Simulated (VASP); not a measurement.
# MgGa4FeO8 (a cell with a defect) in VASP: settings compared

Aim: see how the results for MgGa4FeO8 (a cell with a defect) move with the level of theory and the settings. Levels: PBEsol, PBEsol+D3(BJ). Tasks: single point.

Program: VASP 6.6.1. These are calculated values, not measurements. Logs are shortened: lines on timing, memory, paths and dates and some standing lists are left out, and cuts for length are marked.

### 1 The cell of the first run

The cell holds a defect, 14 atoms: a = 5.911 Å, b = 5.911 Å, c = 5.911 Å, α = 60.00°, β = 60.00°, γ = 60.00°.

### 2 Single point, PBEsol, collinear spin, ferromagnetic start

File INCAR:

```
SYSTEM = MgGa4FeO8
PREC     = Accurate       ! precision mode
ENCUT    = 520            ! plane-wave cutoff, eV
EDIFF    = 1E-6           ! SCF threshold, eV
ISMEAR   = -1             ! smearing method
SIGMA    = 0.05           ! smearing width, eV
LREAL    = .False.        ! projectors in reciprocal space
LASPH    = .True.         ! aspherical terms in the spheres
NELM     = 200            ! most SCF steps
ALGO     = Normal         ! electronic algorithm
ISIF     = 2              ! what is computed and relaxed
LWAVE    = .False.        ! write WAVECAR
LCHARG   = .False.        ! write CHGCAR
ISPIN    = 2              ! spin polarisation
MAGMOM   = 5 0 0 0 0 0 0 0 0 0 0 0 0 0 ! initial moments
LORBIT   = 11             ! projections on sites
LMAXMIX  = 4              ! l up to which the mixer works
GGA      = PS             ! functional
NELECT   = 111.0        
NBANDS   = 72             ! bands
GGA_COMPAT= .False.
```

File KPOINTS:

```
Automatic mesh
0
Gamma
  2 2 2
  0.5 0.5 0.5
```

File POSCAR:

```
MgGa4FeO8
1.0
    0.0000000000      4.1799840000      4.1799840000
    4.1799840000      0.0000000000      4.1799840000
    4.1799840000      4.1799840000      0.0000000000
Fe Mg Ga O
1 1 4 8
Direct
    0.1263630000      0.1167050000      0.1293820000
    0.8832120000      0.8764750000      0.8723220000
    0.4999960000      0.4976760000      0.5131700000
    0.4966620000      0.5003490000      0.0029310000
    0.5017720000      0.9937540000      0.5050470000
    0.0020320000      0.4925080000      0.4940200000
    0.2587080000      0.2528160000      0.2637830000
    0.2714080000      0.2588850000      0.7054910000
    0.2692330000      0.7253960000      0.2525560000
    0.7059510000      0.2768030000      0.2646670000
    0.7427850000      0.7456130000      0.2780920000
    0.7368270000      0.7381590000      0.7372950000
    0.7351700000      0.2791870000      0.7504840000
    0.2748020000      0.7488140000      0.7378910000
```

Potentials or basis: VASP PAW PBE potentials, release 64 (Fe, Mg, Ga_d, O).

Started as:

```
$ cat potpaw_PBE.64/Fe/POTCAR potpaw_PBE.64/Mg/POTCAR potpaw_PBE.64/Ga_d/POTCAR potpaw_PBE.64/O/POTCAR > POTCAR
$ mpirun -np 1 vasp_std > vasp.out
```

OUTCAR:

```text
SYSTEM = MgGa4FeO8
   PREC = Accurate
   ENCUT = 520
   EDIFF = 1E-6
   ISMEAR = -1
   LREAL = .False.
   LASPH = .True.
   NELM = 200
   ISIF = 2
   ISPIN = 2
   LORBIT = 11
   GGA = PS
   NELECT = 111.0

 ion  position               nearest neighbor table
   1  0.126  0.117  0.129-   9 1.89   7 1.94  10 2.03   8 2.05
   2  0.883  0.876  0.872-  14 1.89  13 1.95  11 1.96  12 2.03
   3  0.500  0.498  0.513-   8 1.97  10 1.97  13 1.98  14 1.99  11 2.05   9 2.06   4 2.89   6 2.90
                             5 2.91
   4  0.497  0.500  0.003-  10 1.98  13 1.98   9 1.99  12 2.00   7 2.03  14 2.04   3 2.89   6 2.91

   5  0.502  0.994  0.505-   8 1.96  12 1.96  14 1.97  11 1.99   7 2.03  10 2.05   3 2.91
   6  0.002  0.493  0.494-   7 1.97  11 1.99  13 2.02   8 2.02  12 2.05   9 2.09   3 2.90   4 2.91

   7  0.259  0.253  0.264-   1 1.94   6 1.97   5 2.03   4 2.03
   8  0.271  0.259  0.705-   5 1.96   3 1.97   6 2.02   1 2.05
   9  0.269  0.725  0.253-   1 1.89   4 1.99   3 2.06   6 2.09
  10  0.706  0.277  0.265-   3 1.97   4 1.98   1 2.03   5 2.05
  11  0.743  0.746  0.278-   2 1.96   5 1.99   6 1.99   3 2.05
  12  0.737  0.738  0.737-   5 1.96   4 2.00   2 2.03   6 2.05
  13  0.735  0.279  0.750-   2 1.95   3 1.98   4 1.98   6 2.02
  14  0.275  0.749  0.738-   2 1.89   5 1.97   3 1.99   4 2.04

  LATTYP: Found a face centered cubic cell.
 ALAT       =     8.3599680000

  Lattice vectors:

 A1 = (   0.0000000000,   4.1799840000,   4.1799840000)
 A2 = (   4.1799840000,   0.0000000000,   4.1799840000)
 A3 = (   4.1799840000,   4.1799840000,   0.0000000000)

Analysis of symmetry for initial positions (statically):
=====================================================================
 Subroutine PRICEL returns:
 Original cell was already a primitive cell.

 Routine SETGRP: Setting up the symmetry group for a
 face centered cubic supercell.

 Subroutine GETGRP returns: Found  1 space group operations
 (whereof  1 operations were pure point group operations)
 out of a pool of 48 trial point group operations.

The static configuration has the point symmetry C_1 .

Analysis of symmetry for dynamics (positions and initial velocities):
=====================================================================
 Subroutine PRICEL returns:
 Original cell was already a primitive cell.

 Routine SETGRP: Setting up the symmetry group for a
 face centered cubic supercell.

 Subroutine GETGRP returns: Found  1 space group operations
 (whereof  1 operations were pure point group operations)
 out of a pool of 48 trial point group operations.

The dynamic configuration has the point symmetry C_1 .

Analysis of structural, dynamic, and magnetic symmetry:
=====================================================================
 Subroutine PRICEL returns:
 Original cell was already a primitive cell.

 Routine SETGRP: Setting up the symmetry group for a
 face centered cubic supercell.

 Subroutine GETGRP returns: Found  1 space group operations
 (whereof  1 operations were pure point group operations)
 out of a pool of 48 trial point group operations.

The overall configuration has the point symmetry C_1 .

 Subroutine INISYM returns: Found  1 space group operations
 (whereof  1 operations are pure point group operations),
 and found     1 'primitive' translations

----------------------------------------------------------------------------------------

                                     Primitive cell

  volume of cell :     146.0676

  direct lattice vectors                    reciprocal lattice vectors
     0.000000000  4.179984000  4.179984000    -0.119617683  0.119617683  0.119617683
     4.179984000  0.000000000  4.179984000     0.119617683 -0.119617683  0.119617683
     4.179984000  4.179984000  0.000000000     0.119617683  0.119617683 -0.119617683

  length of vectors
     5.911390063  5.911390063  5.911390063     0.207183904  0.207183904  0.207183904

  position of ions in fractional coordinates (direct lattice)
     0.126363000  0.116705000  0.129382000
     0.883212000  0.876475000  0.872322000
     0.499996000  0.497676000  0.513170000
     0.496662000  0.500349000  0.002931000
     0.501772000  0.993754000  0.505047000
     0.002032000  0.492508000  0.494020000
     0.258708000  0.252816000  0.263783000
[... 93 lines left out ...]
   ISIF   =      2    stress and relaxation
   ISYM   =      2    0-nonsym 1-usesym 2-fastsym
   POTIM  = 0.5000    time-step for ionic-motion
   TEBEG  =    0.0;   TEEND  =   0.0 temperature during run
   PSTRESS=    0.0 pullay stress
   NELECT =     111.0000    total number of electrons
   NUPDOWN=      -1.0000    fix difference up-down
   EMIN   =  10.00;   EMAX   =-10.00  energy-range for DOS
   EFERMI =   0.00;   METHOD = LEGACY
   ISMEAR =    -1;   SIGMA  =   0.05  broadening in eV -4-tet -1-fermi 0-gaus
   EFERMI_NEDOS =   21; number of points for ismear=-14 and -15
   IALGO  =     38    algorithm
   IMIX   =      4    mixing-type and parameters
     AMIX     =   0.40;   BMIX     =  1.00
     AMIX_MAG =   1.60;   BMIX_MAG =  1.00
  volume/ion in A,a.u.               =      10.43        70.41
  Fermi-wavevector in a.u.,A,eV,Ry     =   1.493933  2.823125 30.365982  2.231837
  Thomas-Fermi vector in A             =   2.606271
   LORBIT       =     11    0 simple, 1 ext, 2 COOP (PROOUT), +10 PAW based schemes
   GGA     = PS    functional components
   LHFCALC =     F    Hartree Fock is set to
   AEXX    =    0.0000 exact exchange contribution
   IVDW    =     0    specifies the selected vdW correction
   LEPSILON=     F    determine dielectric tensor
   LRPA    =     F    only Hartree local field effects (RPA)
 spin polarized calculation
  energy-cutoff  :      520.00
  volume of cell :      146.07
 maximum number of plane-waves:      3931
 NGX is ok and might be reduce to    48
   NGX = 21   NGY = 21   NGZ = 21

 number of electron     110.9999999 magnetization       3.4996359

 Free energy of the ion-electron system (eV)
  ---------------------------------------------------
  ext. energy  EPLUGINS =         0.00000000
  ---------------------------------------------------
  free energy    TOTEN  =       -84.96493895 eV

  energy without entropy =      -84.92692626  energy(sigma->0) =      -84.94593261

 E-fermi :   7.7225     XC(G=0): -11.8473

 val. band max:        7.7193816626   @ k =   0.2500  -0.2500   0.2500
 cond. band min:       7.7232444644   @ k =   0.5000   0.2500   0.0000
 fundamental gap:      0.0038628018
 Fermi energy:         7.7224722476

 spin component 1

 k-point     1 :       0.2500    0.2500    0.2500
  band No.  band energies     occupation
      1     -15.1600      1.00000
      2     -14.0196      1.00000
      3     -13.8180      1.00000
      4     -13.6743      1.00000
      5     -13.6042      1.00000
      6     -13.4537      1.00000
[... 1109 lines left out ...]
     66      13.0911      0.00000
     67      13.8605      0.00000
 Fermi energy:         7.7224722476

 spin component 2

 k-point     1 :       0.2500    0.2500    0.2500
  band No.  band energies     occupation
      1     -15.1247      1.00000
      2     -13.9731      1.00000
      3     -13.8137      1.00000
      4     -13.6562      1.00000
      5     -13.5498      1.00000
      6     -13.4047      1.00000
[... 1109 lines left out ...]
     66      13.2070      0.00000
     67      14.0317      0.00000
 [bands above 67 left out]

------------------------ aborting loop because EDIFF is reached ----------------------------------------

  FORCE on cell =-STRESS in cart. coord.  units (eV):
  Direction    XX          YY          ZZ          XY          YZ          ZX
  --------------------------------------------------------------------------------------
  -------------------------------------------------------------------------------------
  Total       16.5593244     15.4145044     14.4561320     -0.9024669     -0.0245884      0.0385084
  in kB      181.6349184    169.0776858    158.5655487     -9.8989243     -0.2697035      0.4223890
  external PRESSURE =     169.7593843 kB  Pullay stress =       0.0000000 kB

 VOLUME and BASIS-vectors are now :
 -----------------------------------------------------------------------------
  energy-cutoff  :      520.00
  volume of cell :      146.07
      direct lattice vectors                 reciprocal lattice vectors
     0.000000000  4.179984000  4.179984000    -0.119617683  0.119617683  0.119617683
     4.179984000  0.000000000  4.179984000     0.119617683 -0.119617683  0.119617683
     4.179984000  4.179984000  0.000000000     0.119617683  0.119617683 -0.119617683

 POSITION                                       TOTAL-FORCE (eV/Angst)
 -----------------------------------------------------------------------------------
      1.02864      1.06901      1.01602         0.215223     -0.950422      0.120561
      7.30994      7.33810      7.35546         0.080200     -0.586971     -0.848339
      4.22532      4.23502      4.17025        -0.605815     -0.966365     -0.100740
      2.10370      2.08829      4.16749         0.428020      0.472791      0.068862
      6.26496      4.20849      6.25127         0.113116     -0.335090      0.820743
      4.12367      2.07349      2.06717         0.433125      0.355503      0.561537
      2.15938      2.18400      2.13816         0.411433      0.205108      0.651285
      4.03108      4.08342      2.21662         0.688717     -0.103607     -0.371956
      4.08782      2.18107      4.15753        -0.481158      0.555712     -1.146206
      2.26334      4.05717      4.10790        -0.586261      0.315289     -0.058761
      4.27907      4.26725      6.22148         0.042927      0.268744     -0.388384
      6.16737      6.16181      6.16542        -0.071343      0.366194      0.276540
      4.30401      6.21001      4.24000        -0.036954     -0.277008      0.299665
      6.21440      4.23304      4.27870        -0.631231      0.680122      0.115194
 -----------------------------------------------------------------------------------
    total drift:                                0.000193     -0.000735      0.000170

  FREE ENERGIE OF THE ION-ELECTRON SYSTEM (eV)
  ---------------------------------------------------
  free  energy   TOTEN  =       -84.9649389522 eV

  energy  without entropy=      -84.9269262604  energy(sigma->0) =      -84.94593261

 total charge

# of ion       s       p       d       tot
------------------------------------------
    1        0.344   0.443   6.354   7.141
    2        0.176   0.194   0.082   0.452
    3        0.727   0.759  10.262  11.747
    4        0.729   0.757  10.261  11.747
    5        0.722   0.776  10.277  11.774
    6        0.734   0.735  10.240  11.710
    7        1.567   3.479   0.000   5.046
    8        1.566   3.484   0.000   5.050
    9        1.566   3.476   0.000   5.042
   10        1.565   3.480   0.000   5.045
   11        1.566   3.502   0.000   5.067
   12        1.564   3.500   0.000   5.063
   13        1.566   3.514   0.000   5.080
   14        1.567   3.521   0.000   5.088
--------------------------------------------------
tot         15.957  31.618  47.476  95.052

 magnetization (x)

# of ion       s       p       d       tot
------------------------------------------
    1        0.020   0.068   2.953   3.042
    2        0.000   0.001   0.001   0.002
    3        0.001   0.004   0.002   0.007
    4       -0.002   0.005   0.002   0.005
    5        0.003   0.004   0.002   0.009
    6       -0.002   0.004   0.002   0.004
    7        0.004   0.039   0.000   0.043
    8        0.004   0.036   0.000   0.041
    9        0.004   0.044   0.000   0.047
   10        0.004   0.038   0.000   0.042
   11        0.000   0.001   0.000   0.002
   12        0.000   0.001   0.000   0.002
   13        0.000   0.001   0.000   0.001
   14        0.000   0.001   0.000   0.001
--------------------------------------------------
tot          0.038   0.247   2.962   3.247
```

Run time: 16 min. Hardware: 1 thread of Oxide Virtual Turin-like, shared host; peak memory 0.53 GiB.

What came out:

```yaml
Free_energy: -84.9649 eV
Largest_force: 1.362 eV/Å
Net_moment: 3.50 μB per cell
Site_moments: Fe +3.04; Mg +0.00; Ga +0.01, +0.00 (each value once); O +0.04, +0.05, +0.00 (each value once) μB
Valence_electrons_inside_the_program's_atomic_spheres: Fe 7.14; Mg 0.45; Ga 11.75, 11.77, 11.71 (each value once); O 5.05, 5.04, 5.07, 5.06, 5.08, 5.09 (each value once)
```

Forces on the atoms (eV/Å):
```
Fe   0.215 -0.950  0.121
Mg   0.080 -0.587 -0.848
Ga  -0.606 -0.966 -0.101
Ga   0.428  0.473  0.069
Ga   0.113 -0.335  0.821
Ga   0.433  0.356  0.562
O    0.411  0.205  0.651
O    0.689 -0.104 -0.372
O   -0.481  0.556 -1.146
O   -0.586  0.315 -0.059
O    0.043  0.269 -0.388
O   -0.071  0.366  0.277
O   -0.037 -0.277  0.300
O   -0.631  0.680  0.115
```

Levels at points of the mesh, in eV from the Fermi level:
Spin up:
| k point | band 55 | band 56 | band 57 | band 58 | band 59 | band 60 |
| --- | --- | --- | --- | --- | --- | --- |
| (0.25, 0.25, 0.25) | -2.06 | -1.86 | -1.75 | -0.49 | 1.97 | 2.10 |
Spin down:
```tsv
k point	band 49	band 50	band 51	band 52	band 53	band 54	band 55	band 56	band 57	band 58
(0.25, 0.25, 0.25)	-5.15	-4.82	-4.78	-4.77	-0.44	-0.10	-0.08	0.54	0.75	0.81
```

Caveat: the k points lie up to 0.65 Å⁻¹ apart; the cell carries a net charge on a neutralising background, which shifts energy and pressure; the cell is charged against a uniform background, so pressure and absolute levels hang on convention; the PAW data sets were made with another functional, which shifts forces and pressure a little; semilocal functionals often make such compounds metallic where correlation or magnetic order opens a gap, which also shifts bond lengths.

### 3 Single point, PBEsol+D3(BJ), collinear spin, ferromagnetic start

File INCAR:

```
SYSTEM = MgGa4FeO8
PREC = Accurate
ENCUT = 520
EDIFF = 1E-6
ISMEAR = -1
SIGMA = 0.05
LREAL = .FALSE.
LASPH = .TRUE.
NELM = 200
ALGO = Normal
ISIF = 2
LWAVE = .FALSE.
LCHARG = .FALSE.
ISPIN = 2
MAGMOM = 5 0 0 0 0 0 0 0 0 0 0 0 0 0
LORBIT = 11
LMAXMIX = 4
GGA = PS
IVDW = 12
NELECT = 111.0
NBANDS = 72
GGA_COMPAT = .FALSE.
```

KPOINTS is that of step 2.

POSCAR is that of step 2.

Potentials or basis: VASP PAW PBE potentials, release 64 (Fe, Mg, Ga_d, O).

Started as:

```
$ cat potpaw_PBE.64/Fe/POTCAR potpaw_PBE.64/Mg/POTCAR potpaw_PBE.64/Ga_d/POTCAR potpaw_PBE.64/O/POTCAR > POTCAR
$ mpirun -np 1 vasp_std > vasp.out
```

Run time: 15 min. Hardware: 1 thread of Oxide Virtual Turin-like, shared host; peak memory 0.53 GiB.

It converged, with:

```
Free energy                                           : -87.5894 eV
Largest force                                         : 1.361 eV/Å
Net moment                                            : 3.50 μB per cell
Site moments                                          : Fe +3.04; Mg +0.00; Ga +0.01, +0.00 (each value once); O +0.04, +0.05, +0.00 (each value once) μB
Valence electrons inside the program's atomic spheres : Fe 7.14; Mg 0.45; Ga 11.75, 11.77, 11.71 (each value once); O 5.05, 5.04, 5.07, 5.06, 5.08, 5.09 (each value once)
Dispersion energy per atom                            : -0.187 eV
```

Forces on the atoms (eV/Å):
```
Fe   0.215 -0.951  0.121
Mg   0.080 -0.587 -0.848
Ga  -0.606 -0.966 -0.101
Ga   0.428  0.473  0.069
Ga   0.113 -0.335  0.821
Ga   0.434  0.355  0.561
O    0.411  0.204  0.651
O    0.689 -0.103 -0.372
O   -0.480  0.555 -1.146
O   -0.587  0.316 -0.058
O    0.042  0.268 -0.388
O   -0.071  0.367  0.277
O   -0.038 -0.276  0.299
O   -0.631  0.679  0.114
```

Levels at points of the mesh, in eV from the Fermi level:
Spin up:
```csv
k point,band 53,band 54,band 55,band 56,band 57,band 58,band 59,band 60,band 61,band 62
"(0.25, 0.25, 0.25)",-2.19,-2.09,-2.06,-1.86,-1.75,-0.49,1.97,2.10,2.25,2.59
```
Spin down:
```
           k point  band 50  band 51  band 52  band 53  band 54  band 55  band 56  band 57
(0.25, 0.25, 0.25)    -4.82    -4.78    -4.77    -0.44    -0.10    -0.08     0.54     0.75
```

Caveat: the k points lie up to 0.65 Å⁻¹ apart; the cell carries a net charge on a neutralising background, which shifts energy and pressure; the cell is charged against a uniform background, so pressure and absolute levels hang on convention; three body term missing; the PAW data sets were made with another functional, which shifts forces and pressure a little; semilocal functionals often make such compounds metallic where correlation or magnetic order opens a gap, which also shifts bond lengths.
